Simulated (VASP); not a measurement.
A run of VASP 6.6.1 is set up as follows.

The input INCAR:

```
PREC = Accurate ; ENCUT = 520
EDIFF = 1E-6 ; ISMEAR = -1
SIGMA = 0.01 ; LREAL = Auto
LASPH = T ; NELM = 120
ALGO = Normal ; ISIF = 2
LWAVE = F ; LCHARG = T
LELF = T ; LVHAR = T
NBANDS = 84 ; NELECT = 128.0
GGA_COMPAT = F
```

File KPOINTS:

```
Automatic mesh
0
Gamma
  1 1 1
  0.25 0.25 0.25
```

POSCAR

```
B15N16
1.0
   -3.6241103800      3.6241103800     -3.6241103800
    3.6241103800      3.6241103800      3.6241103800
    3.6241103800     -3.6241103800     -3.6241103800
B N
15 16
Direct
   -0.0020138200     -0.0020996700      0.0059237600
    0.0099514300      0.2508461200      0.7528022600
    0.0099494800      0.5037978700      0.4998554700
   -0.0020080300      0.7569257000      0.2469133400
    0.2509355500      0.0098660500      0.7528016100
    0.2509313900      0.5037922400      0.2588715900
    0.2509352900      0.7508468900     -0.0001441000
    0.5038753300      0.0098645400      0.4998596600
    0.5038833500      0.2508447900      0.2588770500
    0.4919170400      0.4918247300     -0.0062112900
    0.4919106700      0.7447646300      0.7408314400
    0.7570112100     -0.0020964200      0.2469168900
    0.7509304600      0.2508439100     -0.0001479900
    0.7448610900      0.4918298400      0.7408422100
    0.7509293800      0.7508415700      0.4998541900
   -0.0237196600     -0.0238063800      0.2252026100
   -0.0018385000      0.2508455800      0.0030813900
    0.0069380000      0.5036177300      0.7526283500
   -0.0018401300      0.7540686300      0.4998532000
    0.2509344000     -0.0019226700      0.0030860800
    0.2509337300      0.2508443100      0.7745018700
    0.2509285400      0.5254907400      0.4998507000
    0.2509254500      0.7540735000      0.2470823500
    0.5036999000      0.0068420200      0.7526239600
    0.5255859500      0.2508475000      0.4998566200
    0.5037049600      0.5036174200      0.2558511500
    0.4949333600      0.7476179700     -0.0033739400
    0.7541591000     -0.0019281200      0.4998549900
    0.7541622000      0.2508467400      0.2470845000
    0.7477002100      0.4948427300     -0.0033795300
    0.7477029800      0.7476166500      0.7438547300
```

Potentials or basis: VASP PAW LDA potentials, release 64 (B, N).

Run with:

```console
$ cat potpaw_LDA.64/B/POTCAR potpaw_LDA.64/N/POTCAR > POTCAR
$ mpirun -np 1 vasp_std > vasp.out
```

Task: What does it give for the largest force?

Result: 0.264 eV/Å.

Forces in eV/Å, atoms in the order of the input:
```
B    0.009  0.022 -0.009
B   -0.009  0.009  0.021
B   -0.010 -0.022 -0.009
B    0.007  0.008 -0.021
B   -0.021  0.009  0.008
B   -0.022 -0.008 -0.008
B    0.000 -0.002  0.000
B    0.008 -0.021  0.009
B    0.009 -0.008  0.022
B   -0.008  0.023  0.010
B   -0.008 -0.008 -0.022
B    0.021  0.009 -0.007
B    0.000 -0.002  0.000
B    0.021 -0.008  0.009
B    0.000 -0.001  0.000
N   -0.152 -0.152  0.152
N    0.001  0.000  0.015
N    0.015  0.000  0.000
N    0.002 -0.014  0.001
N   -0.015  0.000 -0.001
N    0.153 -0.153 -0.152
N    0.153  0.152  0.153
N   -0.015  0.001  0.000
N    0.000  0.001 -0.015
N   -0.153  0.152 -0.153
N    0.001  0.014 -0.001
N    0.015  0.000  0.000
N    0.000 -0.014 -0.001
N   -0.001  0.000  0.015
N    0.000  0.000 -0.016
N   -0.001  0.015  0.001
```

Caveat: the k points lie up to 1.23 Å⁻¹ apart, too coarse for converged energies, forces and pressures; the cell carries a net charge on a neutralising background, which shifts energy and pressure.

Time and hardware: the LDA single point behind this (31 atoms in its input) took 42 s on one MPI rank of Intel Xeon 8481C. The host was shared with other jobs, which can slow a run.
